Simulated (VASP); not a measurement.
# CuO2 (fluorite type) (Fm-3m) in VASP: further runs

The runs below take CuO2 (fluorite type) through single point, with PBE.

All numbers are computed with VASP 6.6.1; they aren't measurements. Logs are shortened: lines on timing, memory, paths and dates and some standing lists are left out, and cuts for length are marked.

## (1) The cell of the first run

The structure is cubic, space group Fm-3m (No. 225). The conventional cell has a = 4.735 Å, b = 4.735 Å, c = 4.735 Å, α = 90.00°, β = 90.00°, γ = 90.00°. Cu (site symmetry m-3m) has 8 O at 2.05 Å within 2.7 Å. O (site symmetry -43m) has 4 Cu at 2.05 Å and 6 O at 2.37 Å within 2.7 Å.

## (2) Single point, PBE

Input file INCAR:

```
SYSTEM = CuO2
ALGO = Normal
EDIFF = 1E-6
ENCUT = 520
GGA = PE
ISIF = 2
ISMEAR = -1
LASPH = .True.
LCHARG = .False.
LREAL = .False.
LWAVE = .False.
NBANDS = 18
NELM = 60
PREC = Accurate
SIGMA = 0.06122561905347299
```

Input file KPOINTS:

```
k-points
0
Gamma
  20 20 20
  0 0 0
```

Input file POSCAR:

```
CuO2
1.0
    0.0000000000      2.3674778472      2.3674778472
    2.3674778472      0.0000000000      2.3674778472
    2.3674778472      2.3674778472      0.0000000000
Cu O
1 2
Direct
    0.0000000000      0.0000000000      0.0000000000
    0.2500000000      0.2500000000      0.2500000000
    0.7500000000      0.7500000000      0.7500000000
```

Potentials or basis: VASP PAW PBE potentials, release 64 (Cu, O).

Run with:

```console
$ cat potpaw_PBE.64/Cu/POTCAR potpaw_PBE.64/O/POTCAR > POTCAR
$ mpirun -np 1 vasp_std > vasp.out
```

OUTCAR:

```text
SYSTEM = CuO2
   EDIFF = 1E-6
   ENCUT = 520
   GGA = PE
   ISIF = 2
   ISMEAR = -1
   LASPH = .True.
   LREAL = .False.
   NELM = 60
   PREC = Accurate

 ion  position               nearest neighbor table
   1  0.000  0.000  0.000-   3 2.05   3 2.05   3 2.05   2 2.05   3 2.05   2 2.05   2 2.05   2 2.05

   2  0.250  0.250  0.250-   1 2.05   1 2.05   1 2.05   1 2.05
   3  0.750  0.750  0.750-   1 2.05   1 2.05   1 2.05   1 2.05

  LATTYP: Found a face centered cubic cell.
 ALAT       =     4.7349556944

  Lattice vectors:

 A1 = (   0.0000000000,   2.3674778472,   2.3674778472)
 A2 = (   2.3674778472,   0.0000000000,   2.3674778472)
 A3 = (   2.3674778472,   2.3674778472,   0.0000000000)

Analysis of symmetry for initial positions (statically):
=====================================================================
 Subroutine PRICEL returns:
 Original cell was already a primitive cell.

 Routine SETGRP: Setting up the symmetry group for a
 face centered cubic supercell.

 Subroutine GETGRP returns: Found 48 space group operations
 (whereof 48 operations were pure point group operations)
 out of a pool of 48 trial point group operations.

The static configuration has the point symmetry O_h .

Analysis of symmetry for dynamics (positions and initial velocities):
=====================================================================
 Subroutine PRICEL returns:
 Original cell was already a primitive cell.

 Routine SETGRP: Setting up the symmetry group for a
 face centered cubic supercell.

 Subroutine GETGRP returns: Found 48 space group operations
 (whereof 48 operations were pure point group operations)
 out of a pool of 48 trial point group operations.

The dynamic configuration has the point symmetry O_h .

 Subroutine INISYM returns: Found 48 space group operations
 (whereof 48 operations are pure point group operations),
 and found     1 'primitive' translations

----------------------------------------------------------------------------------------

                                     Primitive cell

  volume of cell :      26.5392

  direct lattice vectors                    reciprocal lattice vectors
     0.000000000  2.367477847  2.367477847    -0.211195218  0.211195218  0.211195218
     2.367477847  0.000000000  2.367477847     0.211195218 -0.211195218  0.211195218
     2.367477847  2.367477847  0.000000000     0.211195218  0.211195218 -0.211195218

  length of vectors
     3.348119280  3.348119280  3.348119280     0.365800848  0.365800848  0.365800848

  position of ions in fractional coordinates (direct lattice)
     0.000000000  0.000000000  0.000000000
     0.250000000  0.250000000  0.250000000
     0.750000000  0.750000000  0.750000000

  ion indices of the primitive-cell ions
   primitive index   ion index
                 1           1
                 2           2
                 3           3

----------------------------------------------------------------------------------------

 KPOINTS: k-points

Automatic generation of k-mesh.
 Grid dimensions read from file:
 generate k-points for:   20   20   20

 Generating k-lattice:

  Cartesian coordinates                     Fractional coordinates (reciprocal lattice)
    -0.010559761  0.010559761  0.010559761     0.050000000  0.000000000  0.000000000
     0.010559761 -0.010559761  0.010559761     0.000000000  0.050000000  0.000000000
     0.010559761  0.010559761 -0.010559761     0.000000000  0.000000000  0.050000000

  Length of vectors
     0.018290042  0.018290042  0.018290042

  Shift w.r.t. Gamma in fractional coordinates (k-lattice)
     0.000000000  0.000000000  0.000000000

 Subroutine IBZKPT returns following result:
 ===========================================

 Found    256 irreducible k-points:

 Following reciprocal coordinates:
            Coordinates               Weight
  0.000000  0.000000  0.000000      1.000000
  0.050000  0.000000  0.000000      8.000000
  0.100000  0.000000  0.000000      8.000000
  0.150000  0.000000  0.000000      8.000000
  0.200000  0.000000  0.000000      8.000000
  0.250000  0.000000  0.000000      8.000000
[... 16 lines left out ...]
 -0.400000  0.050000  0.000000     24.000000
 -0.350000  0.050000  0.000000     24.000000
 [... further k-points ...]
   k-points           NKPTS =    256   k-points in BZ     NKDIM =    256   number of bands    NBANDS=     18
   number of dos      NEDOS =    301   number of ions     NIONS =      3
   total plane-waves  NPLWV =  21952
   dimension x,y,z NGX =    28 NGY =   28 NGZ =   28
   dimension x,y,z NGXF=    56 NGYF=   56 NGZF=   56
   ions per type =               1   2
   NGX,Y,Z   is equivalent  to a cutoff of  13.90, 13.90, 13.90 a.u.
   NGXF,Y,Z  is equivalent  to a cutoff of  27.81, 27.81, 27.81 a.u.
 SYSTEM =  CuO2
   PREC   = accura    normal or accurate (medium, high low for compatibility)
   ISTART =      0    job   : 0-new  1-cont  2-samecut
   ICHARG =      2    charge: 1-file 2-atom 10-const
   ISPIN  =      1    spin polarized calculation?
   LNONCOLLINEAR =      F non collinear calculations
   LSORBIT =      F    spin-orbit coupling
   LASPH  =      T    aspherical Exc in radial PAW
   ENCUT  =  520.0 eV  38.22 Ry    6.18 a.u.   6.23  6.23  6.23*2*pi/ulx,y,z
   NELM   =     60;   NELMIN=  2; NELMDL= -5     # of ELM steps
   EDIFF  = 0.1E-05   stopping-criterion for ELM
   LREAL  =      F    real-space projection
   EDIFFG = 0.1E-04   stopping-criterion for IOM
   NSW    =      0    number of steps for IOM
   IBRION =     -1    ionic relax: 0-MD 1-quasi-New 2-CG
   NFREE  =      0    steps in history (QN), initial steepest desc. (CG)
   ISIF   =      2    stress and relaxation
   ISYM   =      2    0-nonsym 1-usesym 2-fastsym
   POTIM  = 0.5000    time-step for ionic-motion
   TEBEG  =    0.0;   TEEND  =   0.0 temperature during run
   PSTRESS=    0.0 pullay stress
   NELECT =      23.0000    total number of electrons
   NUPDOWN=      -1.0000    fix difference up-down
   EMIN   =  10.00;   EMAX   =-10.00  energy-range for DOS
   EFERMI =   0.00;   METHOD = LEGACY
   ISMEAR =    -1;   SIGMA  =   0.06  broadening in eV -4-tet -1-fermi 0-gaus
   EFERMI_NEDOS =   21; number of points for ismear=-14 and -15
   IALGO  =     38    algorithm
   IMIX   =      4    mixing-type and parameters
     AMIX     =   0.40;   BMIX     =  1.00
     AMIX_MAG =   1.60;   BMIX_MAG =  1.00
  volume/ion in A,a.u.               =       8.85        59.70
  Fermi-wavevector in a.u.,A,eV,Ry     =   1.560827  2.949536 33.146267  2.436182
  Thomas-Fermi vector in A             =   2.663982
   LORBIT       =      0    0 simple, 1 ext, 2 COOP (PROOUT), +10 PAW based schemes
   GGA     = PE    functional components
   LHFCALC =     F    Hartree Fock is set to
   AEXX    =    0.0000 exact exchange contribution
   IVDW    =     0    specifies the selected vdW correction
   LEPSILON=     F    determine dielectric tensor
   LRPA    =     F    only Hartree local field effects (RPA)
 non-spin polarized calculation
  energy-cutoff  :      520.00
  volume of cell :       26.54
 maximum number of plane-waves:       728
 NGX is ok and might be reduce to    28

 number of electron      23.0000006 magnetization

 Free energy of the ion-electron system (eV)
  ---------------------------------------------------
  ext. energy  EPLUGINS =         0.00000000
  ---------------------------------------------------
  free energy    TOTEN  =       -12.90206531 eV

  energy without entropy =      -12.80445522  energy(sigma->0) =      -12.85326026

 E-fermi :   5.0306     XC(G=0): -12.1928

 val. band max:        5.0290126972   @ k =  -0.2500   0.0500   0.0000
 cond. band min:       5.0315218026   @ k =   0.4500   0.1500   0.0500
 fundamental gap:      0.0025091054
 Fermi energy:         5.0305636925

 k-point     1 :       0.0000    0.0000    0.0000
  band No.  band energies     occupation
      1     -15.2775      2.00000
      2     -10.8479      2.00000
      3      -1.1924      2.00000
      4      -1.1924      2.00000
      5      -1.1924      2.00000
      6       1.9188      2.00000
[... 10 lines left out ...]
     17      17.0934      0.00000
     18      24.0966      0.00000

 k-point     2 :       0.0500    0.0000    0.0000
  band No.  band energies     occupation
      1     -15.2509      2.00000
      2     -10.8819      2.00000
      3      -1.1756      2.00000
      4      -1.1756      2.00000
      5      -1.1415      2.00000
      6       1.9016      2.00000
[... 10 lines left out ...]
     17      17.1648      0.00000
     18      24.3191      0.00000

 k-point     3 :       0.1000    0.0000    0.0000
  band No.  band energies     occupation
      1     -15.1716      2.00000
      2     -10.9808      2.00000
      3      -1.1260      2.00000
      4      -1.1260      2.00000
      5      -0.9929      2.00000
      6       1.8539      2.00000
[... 10 lines left out ...]
     17      17.3758      0.00000
     18      24.5953      0.00000

 k-point     4 :       0.1500    0.0000    0.0000
  band No.  band energies     occupation
      1     -15.0422      2.00000
      2     -11.1381      2.00000
      3      -1.0464      2.00000
      4      -1.0464      2.00000
      5      -0.7585      2.00000
      6       1.7853      2.00000
[... 375 lines left out ...]
      4      -0.3549      2.00000
      5       0.5460      2.00000
      6       1.4907      2.00000
[... 10 lines left out ...]
     17      21.0748      0.00000
     18      24.2043      0.00000

 k-point    23 :      -0.4000    0.0500    0.0000
  band No.  band energies     occupation
      1     -13.6842      2.00000
      2     -12.5812      2.00000
      3      -0.5601      2.00000
      4      -0.3788      2.00000
      5       0.6869      2.00000
      6       1.2383      2.00000
[... 10 lines left out ...]
     17      20.7551      0.00000
     18      24.3767      0.00000

 k-point    24 :      -0.3500    0.0500    0.0000
  band No.  band energies     occupation
      1     -13.9918      2.00000
      2     -12.2703      2.00000
      3      -0.6568      2.00000
      4      -0.4523      2.00000
      5       0.8405      2.00000
      6       0.9794      2.00000
[... 10 lines left out ...]
     17      20.2753      0.00000
     18      24.6211      0.00000

 [... further k-points ...]

------------------------ aborting loop because EDIFF is reached ----------------------------------------

  FORCE on cell =-STRESS in cart. coord.  units (eV):
  Direction    XX          YY          ZZ          XY          YZ          ZX
  --------------------------------------------------------------------------------------
  -------------------------------------------------------------------------------------
  Total        2.1553699      2.1553699      2.1553699     -0.0000000      0.0000000      0.0000000
  in kB      130.1201740    130.1201740    130.1201740     -0.0000000      0.0000000      0.0000000
  external PRESSURE =     130.1201740 kB  Pullay stress =       0.0000000 kB

 VOLUME and BASIS-vectors are now :
 -----------------------------------------------------------------------------
  energy-cutoff  :      520.00
  volume of cell :       26.54
      direct lattice vectors                 reciprocal lattice vectors
     0.000000000  2.367477847  2.367477847    -0.211195218  0.211195218  0.211195218
     2.367477847  0.000000000  2.367477847     0.211195218 -0.211195218  0.211195218
     2.367477847  2.367477847  0.000000000     0.211195218  0.211195218 -0.211195218

 POSITION                                       TOTAL-FORCE (eV/Angst)
 -----------------------------------------------------------------------------------
      0.00000      0.00000      0.00000         0.000000      0.000000     -0.000000
      1.18374      1.18374      1.18374        -0.000000     -0.000000     -0.000000
      3.55122      3.55122      3.55122         0.000000      0.000000      0.000000
 -----------------------------------------------------------------------------------
    total drift:                               -0.000000     -0.000000      0.000000

  FREE ENERGIE OF THE ION-ELECTRON SYSTEM (eV)
  ---------------------------------------------------
  free  energy   TOTEN  =       -12.9020653126 eV

  energy  without entropy=      -12.8044552159  energy(sigma->0) =      -12.85326026
```

It took 97 s on 1 thread of Intel Xeon 6975P-C (Granite Rapids), shared host; peak memory 0.24 GiB.

Results:

```yaml
Free_energy: -12.9021 eV
Pressure: 13.0 GPa
Band_gap_on_the_k_mesh: zero (an odd number of electrons rules out a gap without spin polarisation)
```

Levels at points of the mesh, in eV from the Fermi level:
```csv
k point,band 9,band 10,band 11,band 12,band 13,band 14
"(0.00, 0.00, 0.00)",-1.12,-1.12,-0.08,-0.08,-0.08,6.29
"(0.50, 0.00, 0.00)",-3.03,-3.03,-2.29,0.05,0.05,10.35
"(0.50, 0.50, 0.00)",-2.65,-2.42,0.03,0.69,0.69,8.86
```

Caveat: the cell stands under pressure; an odd number of electrons without spin polarisation forces a metal; a magnetic or distorted state may lie lower; semilocal functionals often make such compounds metallic where correlation or magnetic order opens a gap, which also shifts bond lengths. With open d or f shells a metallic result of PBE can be an artefact of self-interaction; +U or a hybrid may open a gap.

## (3) Single point, PBE

This run uses another cell than the first one, of 9.60 Å³/atom.

Input file INCAR:

```
PREC = Accurate ; ENCUT = 520
EDIFF = 1E-6 ; ISMEAR = -1
SIGMA = 0.06122561905347299 ; LREAL = F
LASPH = T ; NELM = 100
ALGO = Normal ; ISIF = 2
LWAVE = F ; LCHARG = F
GGA = PE ; NBANDS = 18
```

Input file KPOINTS:

```
Automatic mesh
0
Gamma
  20 20 20
```

Input file POSCAR:

```
CuO2
1.0
    0.0000000000      2.4328202944      2.4328202944
    2.4328202944      0.0000000000      2.4328202944
    2.4328202944      2.4328202944      0.0000000000
Cu O
1 2
Direct
    0.0000000000      0.0000000000      0.0000000000
    0.2500000000      0.2500000000      0.2500000000
    0.7500000000      0.7500000000      0.7500000000
```

Potentials or basis: VASP PAW PBE potentials, release 64 (Cu, O).

Run with:

```console
$ cat potpaw_PBE.64/Cu/POTCAR potpaw_PBE.64/O/POTCAR > POTCAR
$ mpirun -np 1 vasp_std > vasp.out
```

Run time: 1.9 min. Hardware: 1 thread of AMD EPYC 9R45 (Zen 5), shared host; peak memory 0.22 GiB.

Results (log left out):

- Free energy: -12.9714 eV
- Pressure: -3.3 GPa
- Band gap on the k mesh: zero (an odd number of electrons rules out a gap without spin polarisation)

Levels at points of the mesh, in eV from the Fermi level:
```
           k point  band 7  band 8  band 9  band 10  band 11  band 12  band 13  band 14  band 15  band 16
(0.00, 0.00, 0.00)   -2.80   -0.98   -0.98    -0.98    -0.09    -0.09    -0.09     5.61    11.87    11.87
(0.50, 0.00, 0.00)   -2.75   -2.75   -2.73    -2.73    -2.16     0.04     0.04     9.52    10.82    15.41
(0.50, 0.50, 0.00)   -3.48   -2.64   -2.40    -2.27     0.05     0.62     0.62     8.55    11.87    12.62
```

Caveat: the cell stands under tension; an odd number of electrons without spin polarisation forces a metal; a magnetic or distorted state may lie lower; semilocal functionals often make such compounds metallic where correlation or magnetic order opens a gap, which also shifts bond lengths. With open d or f shells a metallic result of PBE can be an artefact of self-interaction; +U or a hybrid may open a gap.

## (4) Single point, PBE

This run uses another cell than the first one, of 9.79 Å³/atom.

Input file INCAR:

```
SYSTEM = CuO2
ALGO = Normal ; EDIFF = 1E-6
ENCUT = 520 ; GGA = PE
ISIF = 2 ; ISMEAR = -1
LASPH = .True. ; LCHARG = .False.
LREAL = .False. ; LWAVE = .False.
NBANDS = 18 ; NELM = 60
PREC = Accurate ; SIGMA = 0.06122561905347299
```

Input file KPOINTS:

```
k-points
0
Gamma
  20 20 20
  0 0 0
```

Input file POSCAR:

```
CuO2
1.0
    0.0000000000      2.4486182715      2.4486182715
    2.4486182715      0.0000000000      2.4486182715
    2.4486182715      2.4486182715      0.0000000000
Cu O
1 2
Direct
    0.0000000000      0.0000000000      0.0000000000
    0.2500000000      0.2500000000      0.2500000000
    0.7500000000      0.7500000000      0.7500000000
```

Run with:

```console
$ cat potpaw_PBE.64/Cu/POTCAR potpaw_PBE.64/O/POTCAR > POTCAR
$ mpirun -np 1 vasp_std > vasp.out
```

Wall time 1.8 min (1 thread of AMD EPYC 9R45 (Zen 5), shared host); peak memory 0.22 GiB.

It converged, with:

```yaml
Free_energy: -12.9578 eV
Pressure: -6.6 GPa
Band_gap_on_the_k_mesh: zero (an odd number of electrons rules out a gap without spin polarisation)
```

Levels at points of the mesh, in eV from the Fermi level:
```csv
k point,band 8,band 9,band 10,band 11,band 12,band 13,band 14,band 15
"(0.00, 0.00, 0.00)",-0.95,-0.95,-0.95,-0.09,-0.09,-0.09,5.45,11.82
"(0.50, 0.00, 0.00)",-2.67,-2.66,-2.66,-2.13,0.04,0.04,9.33,10.73
"(0.50, 0.50, 0.00)",-2.58,-2.34,-2.23,0.06,0.61,0.61,8.47,11.70
```

Caveat: the cell stands under tension; an odd number of electrons without spin polarisation forces a metal; a magnetic or distorted state may lie lower; semilocal functionals often make such compounds metallic where correlation or magnetic order opens a gap, which also shifts bond lengths. With open d or f shells a metallic result of PBE can be an artefact of self-interaction; +U or a hybrid may open a gap.

## (5) The runs side by side

| cell | gap on the mesh (eV) | pressure (GPa) |
| --- | --- | --- |
| a = 3.348 Å, angles 60.0°, 3 atoms | none | 13.0 |
| a = 3.441 Å, angles 60.0°, 3 atoms | none | -3.3 |
| a = 3.463 Å, angles 60.0°, 3 atoms | none | -6.6 |

Alike in all rows: task single point; level PBE; potentials or basis VASP PAW PBE potentials, release 64 (Cu, O); no spin polarisation; k mesh 20 × 20 × 20; cutoff (eV) 520; smearing fermi-dirac 0.0612256 eV.

Caveats: an odd number of electrons without spin polarisation forces a metal; a magnetic or distorted state may lie lower; semilocal functionals often make such compounds metallic where correlation or magnetic order opens a gap, which also shifts bond lengths; the cell stands under tension (at least some runs); the cell stands under pressure (at least some runs).

Absolute energies hang on the potentials; compare differences alone.
